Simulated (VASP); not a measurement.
Set up this calculation in VASP 6.6.1, as the native input.

```yaml
Task: single point
Functional: r2SCAN
Dispersion: rVV10
Potentials_or_basis: VASP PAW PBE potentials, release 64 (Ba_sv, Ti_sv, O_h)
Cutoff: 1480 eV
k_mesh: 8 × 8 × 8
Occupations: fermi-dirac, width 0.03 eV
Spin: no spin polarisation
Dipole_correction: no
Further_INCAR_settings: ALGO = Normal; EDIFF = 1e-06; NBANDS = 28
```

The system is BaTiO3.

```
Ba Ti O
1.0
     3.98258    0.00000    0.00000
     0.00000    3.98258    0.00000
     0.00000    0.00000    3.98258
Ba Ti O
1 1 3
Direct
  0.00000 0.00000 0.00000
  0.50000 0.50000 0.50000
  0.50000 0.50000 0.00000
  0.50000 0.00000 0.50000
  0.00000 0.50000 0.50000
```

One way to write it, as run:

POSCAR

```
BaTiO3
1.0
    3.9825764533      0.0000000000      0.0000000000
    0.0000000000      3.9825764533      0.0000000000
    0.0000000000      0.0000000000      3.9825764533
Ba Ti O
1 1 3
Direct
    0.0000000000      0.0000000000      0.0000000000
    0.5000000000      0.5000000000      0.5000000000
    0.5000000000      0.5000000000      0.0000000000
    0.5000000000      0.0000000000      0.5000000000
    0.0000000000      0.5000000000      0.5000000000
```

INCAR.step1

```
SYSTEM = BaTiO3
  PREC = Accurate
  ENCUT = 1480
  ISMEAR = -1
  SIGMA = 0.03
  LREAL = .False.
  LASPH = .True.
  NELM = 120
  NBANDS = 28
  GGA = PE
  ALGO = Normal
  EDIFF = 1E-5
  LWAVE = .True.
  LCHARG = .False.
  GGA_COMPAT = .False.
```

INCAR.step2

```
SYSTEM = BaTiO3
  PREC = Accurate
  ENCUT = 1480
  EDIFF = 1E-6
  ISMEAR = -1
  SIGMA = 0.03
  LREAL = .False.
  LASPH = .True.
  NELM = 120
  ALGO = Normal
  ISIF = 2
  LWAVE = .False.
  LCHARG = .False.
  METAGGA = R2SCAN
  LMIXTAU = .True.
  LUSE_VDW = .True.
  IVDW_NL = 2
  BPARAM = 11.95
  CPARAM = 0.0093
  NBANDS = 28
  ISTART = 1
  GGA_COMPAT = .False.
```

KPOINTS

```
Automatic mesh
0
Gamma
  8 8 8
  0 0 0
```

Potentials or basis: VASP PAW PBE potentials, release 64 (Ba_sv, Ti_sv, O_h).

Command:

```sh
$ cat potpaw_PBE.64/Ba_sv/POTCAR potpaw_PBE.64/Ti_sv/POTCAR potpaw_PBE.64/O_h/POTCAR > POTCAR
$ cp INCAR.step1 INCAR
$ mpirun -np 1 vasp_std > vasp.out
$ cp INCAR.step2 INCAR
$ mpirun -np 1 vasp_std > vasp.out
```

It gave:

| Item | Value |
| --- | --- |
| Pressure | 2.2 GPa |
| Band gap on the k mesh | 2.17 eV (least direct gap 2.31 eV) |

Caveat: the PAW data sets were made with another functional, which shifts forces and pressure a little; spin-orbit coupling is left out, which moves the levels of the heavy elements.

Wall time 15 min on 1 thread of Intel(R) Xeon(R) Platinum 8488C (Sapphire Rapids), on a shared host, peak memory 1 GiB.
